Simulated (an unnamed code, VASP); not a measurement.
## One calculation of Si2Mo, two programs

```
CELL_PARAMETERS angstrom
-3.19007 0.00000 0.00000
0.00000 -3.19007 0.00000
0.00000 0.00000 18.64277
ATOMIC_POSITIONS crystal
Si 0.00000 0.00000 0.80449
Si 0.50000 0.50000 0.59472
Si 0.00000 0.00000 0.38495
Si 0.50000 0.50000 0.17518
Si 0.00000 0.00000 0.10381
Si 0.50000 0.50000 0.73312
Si 0.00000 0.00000 0.52335
Si 0.50000 0.50000 0.31358
Mo 0.50000 0.50000 0.45415
Mo 0.00000 0.00000 0.24438
Mo 0.50000 0.50000 0.03461
Mo 0.00000 0.00000 0.66392
```

Alike in both runs: task single point; functional PBEsol; k mesh 15 × 15 × 3; occupations gaussian, width 0.15 eV; no spin polarisation.

|  | VASP | unnamed code |
| --- | --- | --- |
| version | VASP 6.6.1 | unnamed code |
| potentials or method | VASP PAW PBE potentials, release 64 (Si, Mo_sv) | scalar-relativistic, plane waves, PAW |
| plane-wave cutoff (eV) | 520 | 420 |
| valence electrons in the cell | 88 | 88 |

The unnamed code gave:

```
gap on the k mesh at the Fermi level (eV)                     : none
pressure (GPa)                                                : -3.7
traceless stress, the component that is largest in VASP (GPa) : 2.13
rms of the force components (eV/Å)                            : 0.357
```

Q: Which values does VASP return?

A: gap on the k mesh at the Fermi level (eV): none; pressure (GPa): -3.4; traceless stress, the component that is largest in VASP (GPa): 2.12; rms of the force components (eV/Å): 0.356.

VASP's potentials were made for PBE, not for PBEsol. Atom by atom the forces differ by 0.005 eV/Å (rms over components). A gap of «none» marks a metal or a gap that the smearing closes. The functional is the same, so the differences come from potentials, cutoffs and numerics.

Run times:

- unnamed code: 36 s of wall time on 2 threads of an Intel Xeon at 2.7 GHz, started by `dft run input.yaml --threads 2 --pin off --max-ram 5120MiB --backend cpu --events-out ev --progress --plain --runs-dir out`.

Each time is that of a single run on a host shared with other jobs, which can slow it. A time includes anything else that the run computed. The unnamed code was a development build.
